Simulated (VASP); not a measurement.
# CdF2 (Fm-3m) in VASP: further runs

CdF2 is run at these levels: PBE, r2SCAN, PBE0; tasks: single point.

All numbers are computed with VASP 6.6.1; they aren't measurements. Logs are shortened: lines on timing, memory, paths and dates and some standing lists are left out, and cuts for length are marked.

## 1. The cell of the first run

The structure is cubic, space group Fm-3m (No. 225). The conventional cell has a = 5.388 Å, b = 5.388 Å, c = 5.388 Å, α = 90.00°, β = 90.00°, γ = 90.00°. Cd (site symmetry m-3m) has 8 F at 2.33 Å within 3.1 Å. F (site symmetry -43m) has 4 Cd at 2.33 Å and 6 F at 2.69 Å within 3.1 Å.

## 2. Single point, PBE

INCAR reads:

```
SYSTEM = CdF2
  ALGO = Normal
  EDIFF = 1E-6
  ENCUT = 600
  GGA = PE
  GGA_COMPAT = .FALSE.
  ISIF = 2
  ISMEAR = 0
  LASPH = .TRUE.
  LCHARG = .FALSE.
  LREAL = .FALSE.
  LWAVE = .FALSE.
  NBANDS = 20
  NELM = 120
  PREC = Accurate
  SIGMA = 0.01
```

KPOINTS reads:

```
k-points
0
G
  4 4 4
  0 0 0
```

POSCAR reads:

```
CdF2
1.0
    3.8098910000      0.0000000000      0.0000000000
    1.9049455000      3.2994623916      0.0000000000
    1.9049455000      1.0998207972      3.1107629752
Cd F
1 2
Direct
    0.0000000000      0.0000000000      0.0000000000
    0.2500000000      0.2500000000      0.2500000000
    0.7500000000      0.7500000000      0.7500000000
```

Potentials or basis: VASP PAW PBE potentials, release 64 (Cd, F).

Started as:

```console
> cat potpaw_PBE.64/Cd/POTCAR potpaw_PBE.64/F/POTCAR > POTCAR
> mpirun -np 1 vasp_std > vasp.out
```

OUTCAR:

```text
SYSTEM = CdF2
   EDIFF = 1E-6
   ENCUT = 600
   GGA = PE
   ISIF = 2
   ISMEAR = 0
   LASPH = .TRUE.
   LREAL = .FALSE.
   NELM = 120
   PREC = Accurate

 ion  position               nearest neighbor table
   1  0.000  0.000  0.000-   3 2.33   2 2.33   2 2.33   3 2.33   3 2.33   2 2.33   3 2.33   2 2.33

   2  0.250  0.250  0.250-   1 2.33   1 2.33   1 2.33   1 2.33
   3  0.750  0.750  0.750-   1 2.33   1 2.33   1 2.33   1 2.33

  LATTYP: Found a face centered cubic cell.
 ALAT       =     5.3879995233

  Lattice vectors:

 A1 = (   3.8098910000,   0.0000000000,   0.0000000000)
 A2 = (   1.9049455000,   3.2994623916,   0.0000000000)
 A3 = (   1.9049455000,   1.0998207972,   3.1107629752)

Analysis of symmetry for initial positions (statically):
=====================================================================
 Subroutine PRICEL returns:
 Original cell was already a primitive cell.

 Routine SETGRP: Setting up the symmetry group for a
 face centered cubic supercell.

 Subroutine GETGRP returns: Found 48 space group operations
 (whereof 48 operations were pure point group operations)
 out of a pool of 48 trial point group operations.

The static configuration has the point symmetry O_h .

Analysis of symmetry for dynamics (positions and initial velocities):
=====================================================================
 Subroutine PRICEL returns:
 Original cell was already a primitive cell.

 Routine SETGRP: Setting up the symmetry group for a
 face centered cubic supercell.

 Subroutine GETGRP returns: Found 48 space group operations
 (whereof 48 operations were pure point group operations)
 out of a pool of 48 trial point group operations.

The dynamic configuration has the point symmetry O_h .

 Subroutine INISYM returns: Found 48 space group operations
 (whereof 48 operations are pure point group operations),
 and found     1 'primitive' translations

----------------------------------------------------------------------------------------

                                     Primitive cell

  volume of cell :      39.1041

  direct lattice vectors                    reciprocal lattice vectors
     3.809891000  0.000000000  0.000000000     0.262474701 -0.151539839 -0.107154848
     1.904945500  3.299462392  0.000000000     0.000000000  0.303079678 -0.107154848
     1.904945500  1.099820797  3.110762975     0.000000000  0.000000000  0.321464544

  length of vectors
     3.809891000  3.809891000  3.809891000     0.321464544  0.321464544  0.321464544

  position of ions in fractional coordinates (direct lattice)
     0.000000000  0.000000000  0.000000000
     0.250000000  0.250000000  0.250000000
     0.750000000  0.750000000  0.750000000

  ion indices of the primitive-cell ions
   primitive index   ion index
                 1           1
                 2           2
                 3           3

----------------------------------------------------------------------------------------

 KPOINTS: k-points

Automatic generation of k-mesh.
 Grid dimensions read from file:
 generate k-points for:    4    4    4

 Generating k-lattice:

  Cartesian coordinates                     Fractional coordinates (reciprocal lattice)
     0.065618675 -0.037884960 -0.026788712     0.250000000 -0.000000000 -0.000000000
     0.000000000  0.075769920 -0.026788712     0.000000000  0.250000000  0.000000000
     0.000000000  0.000000000  0.080366136     0.000000000  0.000000000  0.250000000

  Length of vectors
     0.080366136  0.080366136  0.080366136

  Shift w.r.t. Gamma in fractional coordinates (k-lattice)
     0.000000000  0.000000000  0.000000000

 Subroutine IBZKPT returns following result:
 ===========================================

 Found      8 irreducible k-points:

 Following reciprocal coordinates:
            Coordinates               Weight
  0.000000  0.000000  0.000000      1.000000
  0.250000  0.000000  0.000000      8.000000
  0.500000  0.000000  0.000000      4.000000
  0.250000  0.250000  0.000000      6.000000
  0.500000  0.250000  0.000000     24.000000
 -0.250000  0.250000 -0.000000     12.000000
  0.500000  0.500000  0.000000      3.000000
 -0.250000  0.500000  0.250000      6.000000
   k-points           NKPTS =      8   k-points in BZ     NKDIM =      8   number of bands    NBANDS=     20
   number of dos      NEDOS =    301   number of ions     NIONS =      3
   total plane-waves  NPLWV =  27000
   dimension x,y,z NGX =    30 NGY =   30 NGZ =   30
   dimension x,y,z NGXF=    60 NGYF=   60 NGZF=   60
   ions per type =               1   2
   NGX,Y,Z   is equivalent  to a cutoff of  13.09, 13.09, 13.09 a.u.
   NGXF,Y,Z  is equivalent  to a cutoff of  26.18, 26.18, 26.18 a.u.
 SYSTEM =  CdF2
   PREC   = accura    normal or accurate (medium, high low for compatibility)
   ISTART =      0    job   : 0-new  1-cont  2-samecut
   ICHARG =      2    charge: 1-file 2-atom 10-const
   ISPIN  =      1    spin polarized calculation?
   LNONCOLLINEAR =      F non collinear calculations
   LSORBIT =      F    spin-orbit coupling
   LASPH  =      T    aspherical Exc in radial PAW
   ENCUT  =  600.0 eV  44.10 Ry    6.64 a.u.   7.61  7.61  7.61*2*pi/ulx,y,z
   NELM   =    120;   NELMIN=  2; NELMDL= -5     # of ELM steps
   EDIFF  = 0.1E-05   stopping-criterion for ELM
   LREAL  =      F    real-space projection
   EDIFFG = 0.1E-04   stopping-criterion for IOM
   NSW    =      0    number of steps for IOM
   IBRION =     -1    ionic relax: 0-MD 1-quasi-New 2-CG
   NFREE  =      0    steps in history (QN), initial steepest desc. (CG)
   ISIF   =      2    stress and relaxation
   ISYM   =      2    0-nonsym 1-usesym 2-fastsym
   POTIM  = 0.5000    time-step for ionic-motion
   TEBEG  =    0.0;   TEEND  =   0.0 temperature during run
   PSTRESS=    0.0 pullay stress
   NELECT =      26.0000    total number of electrons
   NUPDOWN=      -1.0000    fix difference up-down
   EMIN   =  10.00;   EMAX   =-10.00  energy-range for DOS
   EFERMI =   0.00;   METHOD = LEGACY
   ISMEAR =     0;   SIGMA  =   0.01  broadening in eV -4-tet -1-fermi 0-gaus
   EFERMI_NEDOS =   21; number of points for ismear=-14 and -15
   IALGO  =     38    algorithm
   IMIX   =      4    mixing-type and parameters
     AMIX     =   0.40;   BMIX     =  1.00
     AMIX_MAG =   1.60;   BMIX_MAG =  1.00
  volume/ion in A,a.u.               =      13.03        87.96
  Fermi-wavevector in a.u.,A,eV,Ry     =   1.428867  2.700167 27.778473  2.041660
  Thomas-Fermi vector in A             =   2.548882
   LORBIT       =      0    0 simple, 1 ext, 2 COOP (PROOUT), +10 PAW based schemes
   GGA     = PE    functional components
   LHFCALC =     F    Hartree Fock is set to
   AEXX    =    0.0000 exact exchange contribution
   IVDW    =     0    specifies the selected vdW correction
   LEPSILON=     F    determine dielectric tensor
   LRPA    =     F    only Hartree local field effects (RPA)
 non-spin polarized calculation
 Gauss-broadening in eV      SIGMA  =   0.01
  energy-cutoff  :      600.00
  volume of cell :       39.10
 maximum number of plane-waves:      1323
   NGX = 15   NGY = 15   NGZ = 15

 number of electron      25.9999977 magnetization

 Free energy of the ion-electron system (eV)
  ---------------------------------------------------
  ext. energy  EPLUGINS =         0.00000000
  ---------------------------------------------------
  free energy    TOTEN  =       -10.86230179 eV

  energy without entropy =      -10.86230179  energy(sigma->0) =      -10.86230179

 E-fermi :  -1.2544     XC(G=0): -10.4115

 val. band max:       -1.3133979595   @ k =  -0.2500   0.5000   0.2500
 cond. band min:       1.7557587056   @ k =   0.0000   0.0000   0.0000
 fundamental gap:      3.0691566651
 Fermi energy:        -1.2544322015

 k-point     1 :       0.0000    0.0000    0.0000
  band No.  band energies     occupation
      1     -22.1184      2.00000
      2     -21.0131      2.00000
      3      -6.9288      2.00000
      4      -6.9288      2.00000
      5      -6.9288      2.00000
      6      -5.7211      2.00000
[... 12 lines left out ...]
     19      18.5869      0.00000
     20      18.5869      0.00000

 k-point     2 :       0.2500    0.0000    0.0000
  band No.  band energies     occupation
      1     -21.9340      2.00000
      2     -21.1775      2.00000
      3      -6.7340      2.00000
      4      -6.7340      2.00000
      5      -6.3179      2.00000
      6      -5.7536      2.00000
[... 12 lines left out ...]
     19      17.5191      0.00000
     20      18.2697      0.00000

 k-point     3 :       0.5000    0.0000    0.0000
  band No.  band energies     occupation
      1     -21.5799      2.00000
      2     -21.5055      2.00000
      3      -6.5889      2.00000
      4      -6.5889      2.00000
      5      -5.6503      2.00000
      6      -5.6503      2.00000
[... 12 lines left out ...]
     19      16.8735      0.00000
     20      17.4476      0.00000

 k-point     4 :       0.2500    0.2500    0.0000
  band No.  band energies     occupation
      1     -21.8919      2.00000
      2     -21.2045      2.00000
      3      -6.5856      2.00000
      4      -6.5856      2.00000
      5      -6.2029      2.00000
      6      -6.0851      2.00000
[... 12 lines left out ...]
     19      19.1704      0.00000
     20      19.9791      0.00000

 k-point     5 :       0.5000    0.2500    0.0000
  band No.  band energies     occupation
      1     -21.6387      2.00000
      2     -21.4215      2.00000
      3      -6.4650      2.00000
      4      -6.3185      2.00000
      5      -5.9738      2.00000
      6      -5.6669      2.00000
[... 12 lines left out ...]
     19      18.6072      0.00000
     20      20.0597      0.00000

 k-point     6 :      -0.2500    0.2500   -0.0000
  band No.  band energies     occupation
      1     -21.7110      2.00000
      2     -21.3663      2.00000
      3      -6.5479      2.00000
      4      -6.4201      2.00000
      5      -5.8972      2.00000
      6      -5.7785      2.00000
[... 12 lines left out ...]
     19      16.8509      0.00000
     20      20.7895      0.00000

 k-point     7 :       0.5000    0.5000    0.0000
  band No.  band energies     occupation
      1     -21.6505      2.00000
      2     -21.3856      2.00000
      3      -6.7156      2.00000
      4      -5.9715      2.00000
      5      -5.9715      2.00000
      6      -5.6055      2.00000
[... 12 lines left out ...]
     19      18.1427      0.00000
     20      20.1282      0.00000

 k-point     8 :      -0.2500    0.5000    0.2500
  band No.  band energies     occupation
      1     -21.5207      2.00000
      2     -21.5207      2.00000
      3      -6.3471      2.00000
      4      -5.9875      2.00000
      5      -5.9662      2.00000
      6      -5.8181      2.00000
[... 12 lines left out ...]
     19      17.9643      0.00000
     20      20.0401      0.00000

------------------------ aborting loop because EDIFF is reached ----------------------------------------

  FORCE on cell =-STRESS in cart. coord.  units (eV):
  Direction    XX          YY          ZZ          XY          YZ          ZX
  --------------------------------------------------------------------------------------
  -------------------------------------------------------------------------------------
  Total        1.4714847      1.4714847      1.4714847      0.0000000     -0.0000000      0.0000000
  in kB       60.2897775     60.2897774     60.2897775      0.0000000     -0.0000000      0.0000000
  external PRESSURE =      60.2897775 kB  Pullay stress =       0.0000000 kB

 VOLUME and BASIS-vectors are now :
 -----------------------------------------------------------------------------
  energy-cutoff  :      600.00
  volume of cell :       39.10
      direct lattice vectors                 reciprocal lattice vectors
     3.809891000  0.000000000  0.000000000     0.262474701 -0.151539839 -0.107154848
     1.904945500  3.299462392  0.000000000     0.000000000  0.303079678 -0.107154848
     1.904945500  1.099820797  3.110762975     0.000000000  0.000000000  0.321464544

 POSITION                                       TOTAL-FORCE (eV/Angst)
 -----------------------------------------------------------------------------------
      0.00000      0.00000      0.00000        -0.000000      0.000000     -0.000000
      1.90495      1.09982      0.77769        -0.000000      0.000000      0.000000
      5.71484      3.29946      2.33307         0.000000     -0.000000     -0.000000
 -----------------------------------------------------------------------------------
    total drift:                               -0.000000      0.000000     -0.000000

  FREE ENERGIE OF THE ION-ELECTRON SYSTEM (eV)
  ---------------------------------------------------
  free  energy   TOTEN  =       -10.8623017936 eV

  energy  without entropy=      -10.8623017936  energy(sigma->0) =      -10.86230179
```

Wall time 15 s (1 thread of Intel Xeon (Emerald Rapids), shared host); peak memory 0.16 GiB.

Results:

| Item | Value |
| --- | --- |
| Free energy | -10.8623 eV |
| Pressure | 6.0 GPa |
| Band gap on the k mesh | 3.07 eV (least direct gap 3.57 eV) |

Caveat: the k points lie up to 0.50 Å⁻¹ apart.

(Part 1 of 2 ends here.)
